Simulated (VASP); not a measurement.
# CoSi2 in VASP: further runs

Runs on CoSi2. Level: PBE. Tasks: single point, relaxation of cell and atoms.

All numbers are computed with VASP 6.6.1; they aren't measurements. Logs are shortened: lines on timing, memory, paths and dates and some standing lists are left out, and cuts for length are marked.

## (1) The cell of the first run

The structure is trigonal, space group P-3m1 (No. 164). The conventional cell has a = 3.938 Å, b = 3.938 Å, c = 7.189 Å, α = 90.00°, β = 90.00°, γ = 120.00°. Within 2.9 Å of Co (site symmetry 3m) lie 4 Si at 2.16 to 2.28 Å and 3 Co at 2.32 Å. Si (site symmetry -3m) has 6 Si at 2.58 Å within 3.4 Å. Within 2.9 Å of Si (site symmetry 3m) lie 1 Co at 2.16 Å and 3 Si at 2.58 Å. Si (site symmetry -3m) has 6 Co at 2.28 Å within 3.0 Å.

The cell was built from a structure type or drawn by symmetry, and may not be a known phase.

## (2) Single point, PBE

Input file INCAR:

```
SYSTEM = CoSi2
PREC     = Accurate       ! precision mode
ENCUT    = 520            ! plane-wave cutoff, eV
EDIFF    = 1E-6           ! SCF threshold, eV
ISMEAR   = 0              ! smearing method
SIGMA    = 0.1            ! smearing width, eV
LREAL    = .FALSE.        ! projectors in reciprocal space
LASPH    = .TRUE.         ! aspherical terms in the spheres
NELM     = 100            ! most SCF steps
ALGO     = Normal         ! electronic algorithm
ISIF     = 2              ! what is computed and relaxed
LWAVE    = .FALSE.        ! write WAVECAR
LCHARG   = .FALSE.        ! write CHGCAR
GGA      = PE             ! functional
NBANDS   = 26             ! bands
```

Input file KPOINTS:

```
regular mesh
0
G
  12 12 6
  0 0 0
```

Input file POSCAR:

```
CoSi2
1.0
    3.9383961880      0.0000000000      0.0000000000
   -1.9691980940      3.4107511489      0.0000000000
    0.0000000000      0.0000000000      7.1891919175
Co Si
2 4
Direct
    0.3333333333      0.6666666667      0.0313124021
    0.6666666667      0.3333333333      0.9686875979
    0.0000000000      0.0000000000      0.5000000000
    0.3333333333      0.6666666667      0.3315179386
    0.6666666667      0.3333333333      0.6684820614
    0.0000000000      0.0000000000      0.0000000000
```

Potentials or basis: VASP PAW PBE potentials, release 64 (Co, Si).

Launch:

```sh
$ cat potpaw_PBE.64/Co/POTCAR potpaw_PBE.64/Si/POTCAR > POTCAR
$ mpirun -np 1 vasp_std > vasp.out
```

OUTCAR:

```text
SYSTEM = CoSi2
   PREC = Accurate
   ENCUT = 520
   EDIFF = 1E-6
   ISMEAR = 0
   LREAL = .FALSE.
   LASPH = .TRUE.
   NELM = 100
   ISIF = 2
   GGA = PE

 ion  position               nearest neighbor table
   1  0.333  0.667  0.031-   4 2.16   6 2.28   6 2.28   6 2.28   2 2.32   2 2.32   2 2.32
   2  0.667  0.333  0.969-   5 2.16   6 2.28   6 2.28   6 2.28   1 2.32   1 2.32   1 2.32
   3  0.000  0.000  0.500-   4 2.58   5 2.58   4 2.58   5 2.58   5 2.58   4 2.58
   4  0.333  0.667  0.332-   1 2.16   3 2.58   3 2.58   3 2.58
   5  0.667  0.333  0.668-   2 2.16   3 2.58   3 2.58   3 2.58
   6  0.000  0.000  0.000-   1 2.28   2 2.28   1 2.28   2 2.28   2 2.28   1 2.28

  LATTYP: Found a hexagonal cell.
 ALAT       =     3.9383961880
 C/A-ratio  =     1.8254110491

  Lattice vectors:

 A1 = (   3.9383961880,   0.0000000000,   0.0000000000)
 A2 = (  -1.9691980940,   3.4107511489,   0.0000000000)
 A3 = (   0.0000000000,   0.0000000000,   7.1891919175)

Analysis of symmetry for initial positions (statically):
=====================================================================
 Subroutine PRICEL returns:
 Original cell was already a primitive cell.

 Routine SETGRP: Setting up the symmetry group for a
 hexagonal supercell.

 Subroutine GETGRP returns: Found 12 space group operations
 (whereof 12 operations were pure point group operations)
 out of a pool of 24 trial point group operations.

The static configuration has the point symmetry D_3d.

Analysis of symmetry for dynamics (positions and initial velocities):
=====================================================================
 Subroutine PRICEL returns:
 Original cell was already a primitive cell.

 Routine SETGRP: Setting up the symmetry group for a
 hexagonal supercell.

 Subroutine GETGRP returns: Found 12 space group operations
 (whereof 12 operations were pure point group operations)
 out of a pool of 24 trial point group operations.

The dynamic configuration has the point symmetry D_3d.

 Subroutine INISYM returns: Found 12 space group operations
 (whereof 12 operations are pure point group operations),
 and found     1 'primitive' translations

----------------------------------------------------------------------------------------

                                     Primitive cell

  volume of cell :      96.5716

  direct lattice vectors                    reciprocal lattice vectors
     3.938396188  0.000000000  0.000000000     0.253910463  0.146595274  0.000000000
    -1.969198094  3.410751149  0.000000000     0.000000000  0.293190548  0.000000000
     0.000000000  0.000000000  7.189191917     0.000000000  0.000000000  0.139097692

  length of vectors
     3.938396188  3.938396188  7.189191917     0.293190548  0.293190548  0.139097692

  position of ions in fractional coordinates (direct lattice)
     0.333333333  0.666666667  0.031312402
     0.666666667  0.333333333  0.968687598
     0.000000000  0.000000000  0.500000000
     0.333333333  0.666666667  0.331517939
     0.666666667  0.333333333  0.668482061
     0.000000000  0.000000000  0.000000000

  ion indices of the primitive-cell ions
   primitive index   ion index
                 1           1
                 2           2
                 3           3
                 4           4
                 5           5
                 6           6

----------------------------------------------------------------------------------------

 KPOINTS: regular mesh

Automatic generation of k-mesh.
 Grid dimensions read from file:
 generate k-points for:   12   12    6

 Generating k-lattice:

  Cartesian coordinates                     Fractional coordinates (reciprocal lattice)
     0.021159205  0.012216273  0.000000000     0.083333333  0.000000000  0.000000000
     0.000000000  0.024432546  0.000000000     0.000000000  0.083333333  0.000000000
     0.000000000  0.000000000  0.023182949     0.000000000  0.000000000  0.166666667

  Length of vectors
     0.024432546  0.024432546  0.023182949

  Shift w.r.t. Gamma in fractional coordinates (k-lattice)
     0.000000000  0.000000000  0.000000000

 Subroutine IBZKPT returns following result:
 ===========================================

 Found    100 irreducible k-points:

 Following reciprocal coordinates:
            Coordinates               Weight
  0.000000  0.000000  0.000000      1.000000
  0.083333 -0.000000  0.000000      6.000000
  0.166667  0.000000  0.000000      6.000000
  0.250000 -0.000000  0.000000      6.000000
  0.333333 -0.000000  0.000000      6.000000
  0.416667 -0.000000  0.000000      6.000000
[... 16 lines left out ...]
  0.166667  0.000000  0.166667      6.000000
  0.000000  0.166667  0.166667      6.000000
 [... further k-points ...]
   k-points           NKPTS =    100   k-points in BZ     NKDIM =    100   number of bands    NBANDS=     26
   number of dos      NEDOS =    301   number of ions     NIONS =      6
   total plane-waves  NPLWV =  48600
[... 74 lines left out ...]
      2      -2.3221      2.00000
      3      -0.7029      2.00000
      4       3.3128      2.00000
      5       3.3128      2.00000
      6       3.3681      2.00000
[... 18 lines left out ...]
     25      12.0008      0.00000
     26      12.1845      0.00000

 k-point     2 :       0.0833   -0.0000    0.0000
  band No.  band energies     occupation
      1      -4.3392      2.00000
      2      -2.2396      2.00000
      3      -0.6428      2.00000
      4       3.1219      2.00000
      5       3.3570      2.00000
      6       3.4487      2.00000
[... 18 lines left out ...]
     25      12.0368      0.00000
     26      12.1399      0.00000

 k-point     3 :       0.1667    0.0000    0.0000
  band No.  band energies     occupation
      1      -4.0916      2.00000
      2      -1.9979      2.00000
      3      -0.4711      2.00000
      4       2.7224      2.00000
      5       3.4569      2.00000
      6       3.4831      2.00000
[... 18 lines left out ...]
     25      12.0357      0.00000
     26      12.1764      0.00000

 k-point     4 :       0.2500   -0.0000    0.0000
  band No.  band energies     occupation
      1      -3.6837      2.00000
      2      -1.6166      2.00000
      3      -0.2310      2.00000
      4       2.0623      2.00000
      5       3.1010      2.00000
      6       3.6682      2.00000
[... 18 lines left out ...]
     25      12.5211      0.00000
     26      12.6965      0.00000

 k-point     5 :       0.3333   -0.0000    0.0000
  band No.  band energies     occupation
      1      -3.1244      2.00000
      2      -1.1448      2.00000
      3      -0.1202      2.00000
      4       1.3700      2.00000
      5       2.5269      2.00000
      6       3.3950      2.00000
[... 18 lines left out ...]
     25      13.3713      0.00000
     26      13.4065      0.00000

 k-point     6 :       0.4167   -0.0000    0.0000
  band No.  band energies     occupation
      1      -2.4380      2.00000
      2      -0.8090      2.00000
      3      -0.4816      2.00000
      4       1.3111      2.00000
      5       2.0499      2.00000
      6       2.8601      2.00000
[... 427 lines left out ...]
 k-point    21 :       0.0833   -0.0000    0.1667
  band No.  band energies     occupation
      1      -4.2860      2.00000
      2      -2.4937      2.00000
      3      -0.3055      2.00000
      4       3.0938      2.00000
      5       3.3597      2.00000
      6       3.3703      2.00000
[... 18 lines left out ...]
     25      11.8664      0.00000
     26      12.0541      0.00000

 k-point    22 :       0.0000    0.0833    0.1667
  band No.  band energies     occupation
      1      -4.2860      2.00000
      2      -2.4936      2.00000
      3      -0.3061      2.00000
      4       3.1012      2.00000
      5       3.3577      2.00000
      6       3.3635      2.00000
[... 18 lines left out ...]
     25      12.2564      0.00000
     26      12.5457      0.00000

 k-point    23 :       0.1667    0.0000    0.1667
  band No.  band energies     occupation
      1      -4.0391      2.00000
      2      -2.2529      2.00000
      3      -0.1387      2.00000
      4       2.7159      2.00000
      5       3.4153      2.00000
      6       3.4888      2.00000
[... 18 lines left out ...]
     25      11.9387      0.00000
     26      12.3852      0.00000

 k-point    24 :       0.0000    0.1667    0.1667
  band No.  band energies     occupation
      1      -4.0391      2.00000
      2      -2.2520      2.00000
      3      -0.1456      2.00000
      4       2.7560      2.00000
      5       3.3449      2.00000
      6       3.4827      2.00000
[... 18 lines left out ...]
     25      12.2808      0.00000
     26      12.3073      0.00000

 [... further k-points ...]

------------------------ aborting loop because EDIFF is reached ----------------------------------------

  FORCE on cell =-STRESS in cart. coord.  units (eV):
  Direction    XX          YY          ZZ          XY          YZ          ZX
  --------------------------------------------------------------------------------------
  -------------------------------------------------------------------------------------
  Total       -0.1165162     -0.1165162      0.0130240      0.0000000      0.0000000      0.0000000
  in kB       -1.9330690     -1.9330690      0.2160761      0.0000000      0.0000000      0.0000000
  external PRESSURE =      -1.2166873 kB  Pullay stress =       0.0000000 kB

 VOLUME and BASIS-vectors are now :
 -----------------------------------------------------------------------------
  energy-cutoff  :      520.00
  volume of cell :       96.57
      direct lattice vectors                 reciprocal lattice vectors
     3.938396188  0.000000000  0.000000000     0.253910463  0.146595274  0.000000000
    -1.969198094  3.410751149  0.000000000     0.000000000  0.293190548  0.000000000
     0.000000000  0.000000000  7.189191917     0.000000000  0.000000000  0.139097692

 POSITION                                       TOTAL-FORCE (eV/Angst)
 -----------------------------------------------------------------------------------
     -0.00000      2.27383      0.22511        -0.000000      0.000000     -0.038407
      1.96920      1.13692      6.96408         0.000000     -0.000000      0.038407
      0.00000      0.00000      3.59460         0.000000      0.000000      0.000000
     -0.00000      2.27383      2.38335         0.000000      0.000000      0.016994
      1.96920      1.13692      4.80585         0.000000     -0.000000     -0.016994
      0.00000      0.00000      0.00000         0.000000      0.000000      0.000000
 -----------------------------------------------------------------------------------
    total drift:                                0.000000      0.000000      0.000000

  FREE ENERGIE OF THE ION-ELECTRON SYSTEM (eV)
  ---------------------------------------------------
  free  energy   TOTEN  =       -34.6552688047 eV

  energy  without entropy=      -34.6275084688  energy(sigma->0) =      -34.64138864
```

Run time: 2.6 min. Hardware: 1 thread of AMD EPYC 9R45 (Zen 5), shared host; peak memory 0.31 GiB.

What came out:

- Free energy: -34.6553 eV
- Pressure: -0.1 GPa
- Largest force: 0.038 eV/Å
- Band gap on the k mesh: zero (bands 17 and 18 overlap by 1.12 eV)

Forces on the atoms (eV/Å):
```
Co   0.000  0.000 -0.038
Co   0.000  0.000  0.038
Si   0.000  0.000  0.000
Si   0.000  0.000  0.017
Si   0.000  0.000 -0.017
Si   0.000  0.000  0.000
```

Caveat: the run has no spin polarisation. Spin polarisation is off, so any magnetic state and its effect on volume and gap are missing.

## (3) Single point, PBE

This run uses another cell than the first one: it holds 12 atoms, not 6.

Input file INCAR:

```
  PREC = Accurate
  ENCUT = 520
  EDIFF = 1E-6
  ISMEAR = 0
  SIGMA = 0.2
  LREAL = False
  LASPH = True
  NELM = 60
  ALGO = Normal
  ISIF = 2
  LWAVE = False
  LCHARG = True
  GGA = PE
  LELF = True
  LVHAR = True
  NBANDS = 46
```

Input file KPOINTS:

```
Automatic mesh
0
Gamma
  6 6 2
```

Input file POSCAR:

```
CoSi2
1.0
    3.9509102716      0.0006041915     -0.0003090087
   -1.9749316403      3.4206988017      0.0000874580
    0.0005576112      0.0007926602     14.2017491709
Co Si
4 8
Direct
    0.3331478822      0.6668007192      0.0146243573
    0.3331181122      0.6667764566      0.5146336026
    0.6664400940      0.3334205709      0.4852271951
    0.6664811648      0.3334245168      0.9851994251
    0.0001776538      0.0000149060      0.2499307846
    0.0003284548     -0.0002166154      0.7499543529
    0.3337256778      0.6667873630      0.1673793050
    0.3337442962      0.6663732256      0.6673964695
    0.6664896807      0.3333188703      0.3325022360
    0.6667531159      0.3330448870      0.8324701058
    0.9997730149      1.0001105007      0.5004099868
   -0.0001791474      0.0001445994      0.0002721794
```

Potentials or basis: VASP PAW PBE potentials, release 64 (Co, Si).

Launch:

```sh
$ cat potpaw_PBE.64/Co/POTCAR potpaw_PBE.64/Si/POTCAR > POTCAR
$ mpirun -np 1 vasp_std > vasp.out
```

It took 6.2 min on 1 thread of AMD EPYC 9R45 (Zen 5), shared host; peak memory 0.42 GiB.

The run converged. Its results:

```yaml
Free_energy: -69.3978 eV
Pressure: -0.1 GPa
Largest_force: 0.047 eV/Å
Band_gap_on_the_k_mesh: zero (bands 34 and 35 overlap by 0.82 eV)
```

Forces in eV/Å, atoms in the order of the input:
```
Co   0.002 -0.001 -0.045
Co   0.002 -0.002 -0.044
Co   0.000  0.001  0.046
Co   0.000  0.002  0.047
Si  -0.002  0.000  0.001
Si  -0.002  0.000 -0.001
Si  -0.003 -0.001  0.023
Si  -0.002  0.001  0.022
Si   0.004  0.000 -0.022
Si   0.002  0.000 -0.021
Si  -0.001  0.000 -0.004
Si  -0.001 -0.001 -0.003
```

Levels at points of the mesh, in eV from the Fermi level:
```csv
k point,band 31,band 32,band 33,band 34,band 35,band 36,band 37,band 38
"(0.00, 0.00, 0.00)",-0.30,-0.30,0.53,0.53,0.70,0.70,0.96,1.20
"(0.50, 0.00, 0.00)",-0.75,-0.70,-0.69,-0.23,-0.21,0.03,0.14,0.55
"(0.00, 0.50, 0.00)",-0.75,-0.70,-0.69,-0.23,-0.21,0.03,0.14,0.55
"(0.50, 0.50, 0.00)",-0.75,-0.70,-0.69,-0.23,-0.21,0.03,0.14,0.55
"(0.00, 0.00, 0.50)",-0.39,-0.38,0.60,0.60,0.61,0.61,1.11,1.11
"(0.50, 0.00, 0.50)",-0.75,-0.75,-0.33,-0.33,-0.21,-0.21,0.26,0.26
"(0.00, 0.50, 0.50)",-0.75,-0.75,-0.33,-0.33,-0.21,-0.21,0.26,0.26
"(0.50, 0.50, 0.50)",-0.75,-0.75,-0.33,-0.33,-0.21,-0.21,0.26,0.26
```

Caveat: the run has no spin polarisation. Spin polarisation is off, so any magnetic state and its effect on volume and gap are missing.

## (4) Relaxation of cell and atoms, PBE

This run uses another cell than the first one, of 15.91 Å³/atom.

Input file INCAR:

```
SYSTEM = CoSi2
ALGO = Normal
EDIFF = 1E-6
EDIFFG = -0.01
ENCUT = 600
GGA = PE
IBRION = 2
ISIF = 3
ISMEAR = 0
LASPH = .TRUE.
LCHARG = .FALSE.
LREAL = .FALSE.
LWAVE = .FALSE.
NELM = 60
NSW = 100
PREC = Accurate
SIGMA = 0.1
```

Input file KPOINTS:

```
k-points
0
G
  12 12 6
  0 0 0
```

Input file POSCAR:

```
CoSi2
1.0
    3.9513814771      0.0000000000      0.0000000000
   -1.9756907386      3.4219967392      0.0000000000
    0.0000000000      0.0000000000      7.0602854649
Co Si
2 4
Direct
    0.3333333333      0.6666666667      0.0274304618
    0.6666666667      0.3333333333      0.9725695382
    0.0000000000      0.0000000000      0.5000000000
    0.3333333333      0.6666666667      0.3347128700
    0.6666666667      0.3333333333      0.6652871300
    0.0000000000      0.0000000000      0.0000000000
```

Launch:

```sh
$ cat potpaw_PBE.64/Co/POTCAR potpaw_PBE.64/Si/POTCAR > POTCAR
$ mpirun -np 1 vasp_std > vasp.out
```

Wall time 29 min (1 thread of AMD EPYC 9R45 (Zen 5), shared host); peak memory 0.36 GiB.

The run converged. Its results:

```yaml
Free_energy: -34.6550 eV
Relaxed_volume: 16.06 Å³/atom
Relaxed_cell: a = 3.939 Å, b = 3.939 Å, c = 7.169 Å, α = 90.00°, β = 90.00°, γ = 120.00°
Space_group_after_relaxing_to_0.1_Å: P-3m1 (No. 164)
Energy_gained_by_relaxing: 1.3 meV/atom
Ionic_steps: 25
Pressure_after_relaxing: 0.0 GPa
Largest_force_after_relaxing: 0.009 eV/Å
Band_gap_on_the_k_mesh: zero (bands 17 and 18 overlap by 1.11 eV)
```

Forces in eV/Å, atoms in the order of the input:
```
Co   0.000  0.000  0.004
Co   0.000  0.000 -0.004
Si   0.000  0.000  0.000
Si   0.000  0.000 -0.009
Si   0.000  0.000  0.009
Si   0.000  0.000  0.000
```

The path:
```csv
step,energy change (eV),largest force (eV/Å),pressure (GPa),volume (Å³)
1,0.0000,0.1984,0.29,95.47
2,-0.0033,0.0708,-0.05,95.86
3,-0.0035,0.0644,-0.22,96.06
4,-0.0056,0.0470,-0.15,96.13
5,-0.0067,0.0932,0.07,96.34
6,-0.0072,0.0658,-0.08,96.27
7,-0.0075,0.0300,0.01,96.18
8,-0.0075,0.0375,0.06,96.16
9,-0.0075,0.0341,0.14,96.17
10,-0.0075,0.0323,0.12,96.17
11,-0.0076,0.0402,0.00,96.27
12,-0.0076,0.0453,-0.05,96.32
13,-0.0077,0.0310,-0.09,96.34
14,-0.0078,0.0106,-0.07,96.37
15,-0.0079,0.0071,-0.06,96.34
16,-0.0080,0.0066,0.07,96.27
17,-0.0080,0.0075,0.09,96.27
18,-0.0080,0.0078,0.06,96.30
19,-0.0080,0.0064,0.09,96.28
20,-0.0080,0.0081,0.12,96.34
21,-0.0079,0.0333,-0.13,96.51
22,-0.0080,0.0177,-0.05,96.40
23,-0.0080,0.0143,-0.04,96.38
24,-0.0080,0.0110,-0.02,96.36
25,-0.0080,0.0093,-0.01,96.35
```

Final structure:
```yaml
crystal:
  lattice:
    - [3.93946, 0.00000, 0.00000]
    - [-1.96973, 3.41167, 0.00000]
    - [0.00000, 0.00000, 7.16880]
  atoms:
    - { symbol: Co, position: [0.33333, 0.66667, 0.03017] }
    - { symbol: Co, position: [0.66667, 0.33333, 0.96983] }
    - { symbol: Si, position: [0.00000, 0.00000, 0.50000] }
    - { symbol: Si, position: [0.33333, 0.66667, 0.33155] }
    - { symbol: Si, position: [0.66667, 0.33333, 0.66845] }
    - { symbol: Si, position: [0.00000, 0.00000, 0.00000] }
```

Levels at points of the mesh, in eV from the Fermi level:
| k point | band 15 | band 16 | band 17 | band 18 | band 19 | band 20 |
| --- | --- | --- | --- | --- | --- | --- |
| (0.00, 0.00, 0.00) | -0.45 | -0.45 | 0.60 | 0.60 | 0.98 | 2.39 |
| (0.50, 0.00, 0.00) | -1.00 | -0.73 | -0.22 | 0.05 | 0.17 | 1.78 |
| (0.00, 0.00, 0.50) | -0.27 | -0.27 | 0.78 | 0.78 | 1.26 | 2.49 |
| (0.50, 0.00, 0.50) | -1.24 | -0.70 | -0.68 | -0.19 | 0.51 | 1.17 |

Caveat: the run has no spin polarisation.

## (5) Summary

```csv
task,cell,k mesh,cutoff (eV),smearing,gap on the mesh (eV),pressure (GPa),largest force (eV/Å)
single point,"a = 3.938, b = 3.938, c = 7.189 Å, angles 90.0, 90.0, 120.0°, 6 atoms, atomic positions A",12 × 12 × 6,520,gaussian 0.1 eV,none,-0.1,0.04
single point,"a = 3.951, b = 3.950, c = 14.202 Å, angles 90.0, 90.0, 120.0°, 12 atoms, atomic positions B",6 × 6 × 2,520,gaussian 0.2 eV,none,-0.1,0.05
relaxation of cell and atoms,"relaxed from a = 3.951, b = 3.951, c = 7.060 Å, angles 90.0, 90.0, 120.0°, 6 atoms, atomic positions C",12 × 12 × 6,600,gaussian 0.1 eV,none,0.0,0.01
```

Alike in all rows: level PBE; potentials or basis VASP PAW PBE potentials, release 64 (Co, Si); no spin polarisation.

Caveats: the run has no spin polarisation.

Total energies depend on the potentials used, so only differences within one code and one set of settings carry meaning.
